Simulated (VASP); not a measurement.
# CaO (Fm-3m) in VASP: a series of runs

Runs on CaO. Level: PBE. Tasks: single point, vibrations by perturbation theory, elastic constants.

Program: VASP 6.6.1. These are calculated values, not measurements. Logs are shortened: lines on timing, memory, paths and dates and some standing lists are left out, and cuts for length are marked.

### 1 The cell of the first run

It takes space group Fm-3m (No. 225, cubic). The conventional cell has a = 4.831 Å, b = 4.831 Å, c = 4.831 Å, α = 90.00°, β = 90.00°, γ = 90.00°. Ca (site symmetry m-3m) has 6 O at 2.42 Å within 3.2 Å. Within 3.2 Å of O (site symmetry m-3m) lie 6 Ca at 2.42 Å.

### 2 Single point, PBE

Input file POSCAR:

```
CaO
1.0
    0.0000000000      2.4153706272      2.4153706272
    2.4153706272      0.0000000000      2.4153706272
    2.4153706272      2.4153706272      0.0000000000
Ca O
1 1
Direct
    0.0000000000      0.0000000000      0.0000000000
    0.5000000000      0.5000000000      0.5000000000
```

Input file INCAR.step1:

```
PREC     = Accurate       # precision mode
ENCUT    = 520            # plane-wave cutoff, eV
EDIFF    = 1E-6           # SCF threshold, eV
ISMEAR   = 0              # smearing method
SIGMA    = 0.02           # smearing width, eV
LREAL    = False          # projectors in reciprocal space
LASPH    = True           # aspherical terms in the spheres
NELM     = 100            # most SCF steps
ALGO     = Normal         # electronic algorithm
ISIF     = 2              # what is computed and relaxed
LWAVE    = False          # write WAVECAR
LCHARG   = True           # write CHGCAR
GGA      = PE             # functional
NBANDS   = 15             # bands
```

Input file KPOINTS.step1:

```
regular mesh
0
Gamma
  8 8 8
```

Input file INCAR.step2:

```
PREC     = Accurate       # precision mode
ENCUT    = 520            # plane-wave cutoff, eV
EDIFF    = 1E-6           # SCF threshold, eV
ISMEAR   = -5             # smearing method
SIGMA    = 0.02           # smearing width, eV
LREAL    = False          # projectors in reciprocal space
LASPH    = True           # aspherical terms in the spheres
NELM     = 100            # most SCF steps
ALGO     = Normal         # electronic algorithm
ISIF     = 2              # what is computed and relaxed
LWAVE    = False          # write WAVECAR
LCHARG   = False          # write CHGCAR
GGA      = PE             # functional
LORBIT   = 10             # projections on sites
NBANDS   = 15             # bands
NEDOS    = 1001           # points of the DOS
ICHARG   = 11             # starting density
```

Input file KPOINTS.step2:

```
regular mesh
0
Gamma
  12 12 12
```

Potentials or basis: VASP PAW PBE potentials, release 64 (Ca_sv, O).

Launch:

```console
> cat potpaw_PBE.64/Ca_sv/POTCAR potpaw_PBE.64/O/POTCAR > POTCAR
> cp INCAR.step1 INCAR
> cp KPOINTS.step1 KPOINTS
> mpirun -np 1 vasp_std > vasp.out
> cp INCAR.step2 INCAR
> cp KPOINTS.step2 KPOINTS
> mpirun -np 1 vasp_std > vasp.out
```

OUTCAR:

```text
PREC = Accurate
   ENCUT = 520
   EDIFF = 1E-6
   ISMEAR = -5
   LREAL = False
   LASPH = True
   NELM = 100
   ISIF = 2
   GGA = PE
   LORBIT = 10
   ICHARG = 11

 ion  position               nearest neighbor table
   1  0.000  0.000  0.000-   2 2.42   2 2.42   2 2.42   2 2.42   2 2.42   2 2.42
   2  0.500  0.500  0.500-   1 2.42   1 2.42   1 2.42   1 2.42   1 2.42   1 2.42

  LATTYP: Found a face centered cubic cell.
 ALAT       =     4.8307412544

  Lattice vectors:

 A1 = (   0.0000000000,   2.4153706272,   2.4153706272)
 A2 = (   2.4153706272,   0.0000000000,   2.4153706272)
 A3 = (   2.4153706272,   2.4153706272,   0.0000000000)

Analysis of symmetry for initial positions (statically):
=====================================================================
 Subroutine PRICEL returns:
 Original cell was already a primitive cell.

 Routine SETGRP: Setting up the symmetry group for a
 face centered cubic supercell.

 Subroutine GETGRP returns: Found 48 space group operations
 (whereof 48 operations were pure point group operations)
 out of a pool of 48 trial point group operations.

The static configuration has the point symmetry O_h .

Analysis of symmetry for dynamics (positions and initial velocities):
=====================================================================
 Subroutine PRICEL returns:
 Original cell was already a primitive cell.

 Routine SETGRP: Setting up the symmetry group for a
 face centered cubic supercell.

 Subroutine GETGRP returns: Found 48 space group operations
 (whereof 48 operations were pure point group operations)
 out of a pool of 48 trial point group operations.

The dynamic configuration has the point symmetry O_h .

 Subroutine INISYM returns: Found 48 space group operations
 (whereof 48 operations are pure point group operations),
 and found     1 'primitive' translations

----------------------------------------------------------------------------------------

                                     Primitive cell

  volume of cell :      28.1826

  direct lattice vectors                    reciprocal lattice vectors
     0.000000000  2.415370627  2.415370627    -0.207007568  0.207007568  0.207007568
     2.415370627  0.000000000  2.415370627     0.207007568 -0.207007568  0.207007568
     2.415370627  2.415370627  0.000000000     0.207007568  0.207007568 -0.207007568

  length of vectors
     3.415849899  3.415849899  3.415849899     0.358547626  0.358547626  0.358547626

  position of ions in fractional coordinates (direct lattice)
[... 100 lines left out ...]
     AMIX     =   0.40;   BMIX     =  1.00
     AMIX_MAG =   1.60;   BMIX_MAG =  1.00
  volume/ion in A,a.u.               =      14.09        95.09
  Fermi-wavevector in a.u.,A,eV,Ry     =   1.355567  2.561651 25.001554  1.837562
  Thomas-Fermi vector in A             =   2.482644
   LORBIT       =     10    0 simple, 1 ext, 2 COOP (PROOUT), +10 PAW based schemes
   GGA     = PE    functional components
   LHFCALC =     F    Hartree Fock is set to
   AEXX    =    0.0000 exact exchange contribution
   IVDW    =     0    specifies the selected vdW correction
   LEPSILON=     F    determine dielectric tensor
   LRPA    =     F    only Hartree local field effects (RPA)
 non-spin polarized calculation
 Fermi weights with tetrahedron method with Bloechl corrections
  energy-cutoff  :      520.00
  volume of cell :       28.18
 maximum number of plane-waves:       769
 NGX is ok and might be reduce to    28

 number of electron      15.9999999 magnetization

 Free energy of the ion-electron system (eV)
  ---------------------------------------------------
  ext. energy  EPLUGINS =         0.00000000
  ---------------------------------------------------
  free energy    TOTEN  =       -12.80526066 eV

  energy without entropy =      -12.80526066  energy(sigma->0) =      -12.80526066

 E-fermi :   2.3014     XC(G=0): -10.4019

 val. band max:        2.2642275087   @ k =   0.0000   0.0000   0.0000
 cond. band min:       5.9037796301   @ k =   0.5000   0.5000   0.0000
 fundamental gap:      3.6395521214
 Fermi energy:         2.3014166259

 k-point     1 :       0.0000    0.0000    0.0000
  band No.  band energies     occupation
      1     -35.4346      2.00000
      2     -16.2092      2.00000
      3     -16.2092      2.00000
      4     -16.2092      2.00000
      5     -13.2388      2.00000
      6       2.2642      2.00000
      7       2.2642      2.00000
      8       2.2642      2.00000
      9       6.8554      0.00000
     10       8.4525      0.00000
     11       8.4525      0.00000
     12       8.4525      0.00000
     13       9.9296      0.00000
     14       9.9296      0.00000
[... 401 lines left out ...]
      2     -17.1234      2.00000
      3     -16.3876      2.00000
      4     -16.2855      2.00000
      5     -12.2691      2.00000
      6       0.0181      2.00000
      7       1.1527      2.00000
      8       1.1677      2.00000
      9       9.0790      0.00000
     10       9.4061      0.00000
     11      10.5889      0.00000
     12      11.1842      0.00000
     13      12.4825      0.00000
     14      13.4144      0.00000
     15      16.0523      0.00000

 [... further k-points ...]

------------------------ aborting loop because EDIFF is reached ----------------------------------------

  FORCE on cell =-STRESS in cart. coord.  units (eV):
  Direction    XX          YY          ZZ          XY          YZ          ZX
  --------------------------------------------------------------------------------------
  -------------------------------------------------------------------------------------
  Total        0.0978025      0.0978025      0.0978025      0.0000000      0.0000000      0.0000000
  in kB        5.5600589      5.5600589      5.5600589      0.0000000      0.0000000      0.0000000
  external PRESSURE =       5.5600589 kB  Pullay stress =       0.0000000 kB

 VOLUME and BASIS-vectors are now :
 -----------------------------------------------------------------------------
  energy-cutoff  :      520.00
  volume of cell :       28.18
      direct lattice vectors                 reciprocal lattice vectors
     0.000000000  2.415370627  2.415370627    -0.207007568  0.207007568  0.207007568
     2.415370627  0.000000000  2.415370627     0.207007568 -0.207007568  0.207007568
     2.415370627  2.415370627  0.000000000     0.207007568  0.207007568 -0.207007568

 POSITION                                       TOTAL-FORCE (eV/Angst)
 -----------------------------------------------------------------------------------
      0.00000      0.00000      0.00000         0.000000     -0.000000      0.000000
      2.41537      2.41537      2.41537        -0.000000      0.000000     -0.000000
 -----------------------------------------------------------------------------------
    total drift:                                0.000000      0.000000      0.000000

  FREE ENERGIE OF THE ION-ELECTRON SYSTEM (eV)
  ---------------------------------------------------
  free  energy   TOTEN  =       -12.8052606647 eV

  energy  without entropy=      -12.8052606647  energy(sigma->0) =      -12.80526066

 total charge

# of ion       s       p       d       tot
------------------------------------------
    1        2.040   5.879   0.294   8.212
    2        1.549   3.446   0.000   4.996
--------------------------------------------------
tot          3.589   9.325   0.294  13.208
```

OUTCAR.step1:

```text
PREC = Accurate
   ENCUT = 520
   EDIFF = 1E-6
   ISMEAR = 0
   LREAL = False
[... 655 lines left out ...]
      0.00000      0.00000      0.00000        -0.000000     -0.000000     -0.000000
      2.41537      2.41537      2.41537         0.000000      0.000000      0.000000
 -----------------------------------------------------------------------------------
    total drift:                                0.000000      0.000000      0.000000

  FREE ENERGIE OF THE ION-ELECTRON SYSTEM (eV)
  ---------------------------------------------------
  free  energy   TOTEN  =       -12.8053116299 eV

  energy  without entropy=      -12.8053116299  energy(sigma->0) =      -12.80531163
```

OSZICAR.step1:

```text
N       E                     dE             d eps       ncg     rms          rms(c)
DAV:   1     0.123083980202E+03    0.12308E+03   -0.82380E+03   870   0.109E+03
DAV:   2    -0.932504404967E+01   -0.13241E+03   -0.12308E+03  1073   0.287E+02
DAV:   3    -0.143732406571E+02   -0.50482E+01   -0.50146E+01  1081   0.582E+01
DAV:   4    -0.145136908725E+02   -0.14045E+00   -0.14034E+00  1164   0.877E+00
DAV:   5    -0.145159665347E+02   -0.22757E-02   -0.22756E-02  1091   0.873E-01    0.856E+00
DAV:   6    -0.128859305942E+02    0.16300E+01   -0.51683E+00   955   0.220E+01    0.363E+00
DAV:   7    -0.128087394798E+02    0.77191E-01   -0.41081E-01   982   0.660E+00    0.181E+00
DAV:   8    -0.128061301386E+02    0.26093E-02   -0.76277E-02  1101   0.298E+00    0.422E-01
DAV:   9    -0.128046699096E+02    0.14602E-02   -0.44392E-03   891   0.556E-01    0.111E-01
DAV:  10    -0.128053347461E+02   -0.66484E-03   -0.73383E-04  1017   0.242E-01    0.440E-02
DAV:  11    -0.128053116285E+02    0.23118E-04   -0.45570E-05  1088   0.811E-02    0.605E-03
DAV:  12    -0.128053116299E+02   -0.14111E-08   -0.74196E-06   989   0.234E-02
   1 F= -.12805312E+02 E0= -.12805312E+02  d E =-.114308E-74
```

Wall time 15 s (1 thread of Intel Xeon 6975P-C (Granite Rapids), shared host); peak memory 0.17 GiB.

Results:

* Valence electrons inside the program's atomic spheres: Ca 8.21; O 5.00

### 3 Vibrations by perturbation theory, PBE

Input file INCAR:

```
ALGO = Normal ; EDIFF = 1E-8
ENCUT = 520 ; GGA = PE
IBRION = 8 ; ISIF = 2
ISMEAR = 0 ; LASPH = True
LCHARG = False ; LEPSILON = True
LREAL = False ; LWAVE = False
NBANDS = 15 ; NELM = 80
NSW = 1 ; PREC = Accurate
SIGMA = 0.01
```

Input file KPOINTS:

```
k-points
0
Gamma
  8 8 8
```

POSCAR is that of step 2.

Potentials or basis: VASP PAW PBE potentials, release 64 (Ca_sv, O).

Launch:

```console
> cat potpaw_PBE.64/Ca_sv/POTCAR potpaw_PBE.64/O/POTCAR > POTCAR
> mpirun -np 1 vasp_std > vasp.out
```

OUTCAR:

```text
EDIFF = 1E-8
   ENCUT = 520
   GGA = PE
   IBRION = 8
   ISIF = 2
   ISMEAR = 0
   LASPH = True
   LEPSILON = True
   LREAL = False
   NELM = 80
   NSW = 1
   PREC = Accurate

 ion  position               nearest neighbor table
   1  0.000  0.000  0.000-   2 2.42   2 2.42   2 2.42   2 2.42   2 2.42   2 2.42
   2  0.500  0.500  0.500-   1 2.42   1 2.42   1 2.42   1 2.42   1 2.42   1 2.42

  LATTYP: Found a face centered cubic cell.
 ALAT       =     4.8307412544

  Lattice vectors:

 A1 = (   0.0000000000,   2.4153706272,   2.4153706272)
 A2 = (   2.4153706272,   0.0000000000,   2.4153706272)
 A3 = (   2.4153706272,   2.4153706272,   0.0000000000)

Analysis of symmetry for initial positions (statically):
=====================================================================
 Subroutine PRICEL returns:
 Original cell was already a primitive cell.

 Routine SETGRP: Setting up the symmetry group for a
 face centered cubic supercell.
[... 732 lines left out ...]
 ------------------------------------
               1X          1Y          1Z          2X          2Y          2Z
  1X    -2.884823    0.000000    0.000000    2.884823    0.000000    0.000000
  1Y     0.000000   -2.884823    0.000000    0.000000    2.884823    0.000000
  1Z     0.000000    0.000000   -2.884823    0.000000    0.000000    2.884823
  2X     2.879422    0.000000    0.000000   -2.879422    0.000000    0.000000
  2Y     0.000000    2.879422    0.000000    0.000000   -2.879422    0.000000
  2Z     0.000000    0.000000    2.879422    0.000000    0.000000   -2.879422

 Eigenvectors and eigenvalues of the dynamical matrix
 ----------------------------------------------------

   1 f  =    7.846985 THz    49.304063 2PiTHz  261.747258 cm-1    32.452509 meV
             X         Y         Z           dx          dy          dz
      0.000000  0.000000  0.000000     0.000000    0.534508    0.000000
      2.415371  2.415371  2.415371     0.000000   -0.845163    0.000000
[... 21 lines left out ...]
   6 f/i=    0.003321 THz     0.020868 2PiTHz    0.110785 cm-1     0.013736 meV
             X         Y         Z           dx          dy          dz
      0.000000  0.000000  0.000000     0.000000    0.000000    0.845163
      2.415371  2.415371  2.415371     0.000000    0.000000    0.534508

--------------------------------------------------------------------------------------------------------

 MACROSCOPIC STATIC DIELECTRIC TENSOR IONIC CONTRIBUTION
 ------------------------------------------------------
          12.325488    -0.000000     0.000000
          -0.000000    12.325488    -0.000000
           0.000000    -0.000000    12.325488
 ------------------------------------------------------

 ELASTIC MODULI CONTR FROM IONIC RELAXATION (kBar)
 Direction    XX          YY          ZZ          XY          YZ          ZX
 --------------------------------------------------------------------------------
 XX           0.0000      0.0000      0.0000      0.0000      0.0000      0.0000
 YY           0.0000      0.0000      0.0000      0.0000      0.0000      0.0000
 ZZ           0.0000      0.0000      0.0000      0.0000      0.0000      0.0000
 XY           0.0000      0.0000      0.0000      0.0000      0.0000      0.0000
 YZ           0.0000      0.0000      0.0000      0.0000      0.0000      0.0000
 ZX           0.0000      0.0000      0.0000      0.0000      0.0000      0.0000
 --------------------------------------------------------------------------------

 PIEZOELECTRIC TENSOR IONIC CONTR  for field in x, y, z        (C/m^2)
          XX          YY          ZZ          XY          YZ          ZX
  --------------------------------------------------------------------------------
  x     0.00000     0.00000     0.00000     0.00000     0.00000     0.00000
  y     0.00000     0.00000     0.00000     0.00000     0.00000     0.00000
  z     0.00000     0.00000     0.00000     0.00000     0.00000     0.00000
```

Wall time 3.6 min (1 thread of Intel Xeon 6975P-C (Granite Rapids), shared host); peak memory 0.22 GiB.

What came out:

```yaml
Electronic_dielectric_tensor_diagonal: 3.79
Born_charges_mean_of_the_diagonal: Ca +2.35; O -2.35 e
Highest_phonon_frequency_at_Γ_LO-TO_splitting_left_out: 262 cm⁻¹
```

Phonon frequencies in cm⁻¹ (negative: imaginary):
```tsv
q point	frequencies
(0.000, 0.000, 0.000)	0 0 0 262 262 262
```

Electronic dielectric tensor:
```
3.79 0.00 0.00
0.00 3.79 0.00
0.00 0.00 3.79
```

Born effective charge tensors (e):
atom 1, Ca
```
2.35 0.00 0.00
0.00 2.35 0.00
0.00 0.00 2.35
```
atom 2, O
```
-2.35  0.00  0.00
 0.00 -2.35  0.00
 0.00  0.00 -2.35
```

### 4 Elastic constants, PBE

Input file INCAR:

```
SYSTEM = CaO
ALGO = Normal ; EDIFF = 1E-8
ENCUT = 600 ; GGA = PE
IBRION = 6 ; ISIF = 3
ISMEAR = 0 ; LASPH = .True.
LCHARG = .True. ; LREAL = .False.
LWAVE = .False. ; NBANDS = 15
NELM = 80 ; NFREE = 2
NSW = 1 ; POTIM = 0.015
PREC = Accurate ; SIGMA = 0.01
```

Input file KPOINTS:

```
k-points
0
Gamma
  8 8 8
  0 0 0
```

POSCAR is that of step 3.

Launch:

```console
> cat potpaw_PBE.64/Ca_sv/POTCAR potpaw_PBE.64/O/POTCAR > POTCAR
> mpirun -np 1 vasp_std > vasp.out
```

It took 4.7 min on 1 thread of Intel Xeon 6975P-C (Granite Rapids), shared host; peak memory 0.28 GiB.

It converged, with:

| Item | Value |
| --- | --- |
| Elastic constants C11, C12, C44 | 207, 57, 75 GPa |
| Voigt bulk modulus | 107 GPa |
| Highest phonon frequency at Γ, LO-TO splitting left out | 262 cm⁻¹ |

Phonon frequencies in cm⁻¹ (negative: imaginary):
```tsv
q point	frequencies
(0.000, 0.000, 0.000)	0 0 0 262 262 262
```

Elastic tensor in Voigt notation (GPa, in the Cartesian axes of the cell as first typed):
```
207  57  57   0   0   0
 57 207  57   0   0   0
 57  57 207   0   0   0
  0   0   0  75   0   0
  0   0   0   0  75   0
  0   0   0   0   0  75
```

Clamped-ion elastic tensor (GPa):
```
207  57  57   0   0   0
 57 207  57   0   0   0
 57  57 207   0   0   0
  0   0   0  75   0   0
  0   0   0   0  75   0
  0   0   0   0   0  75
```
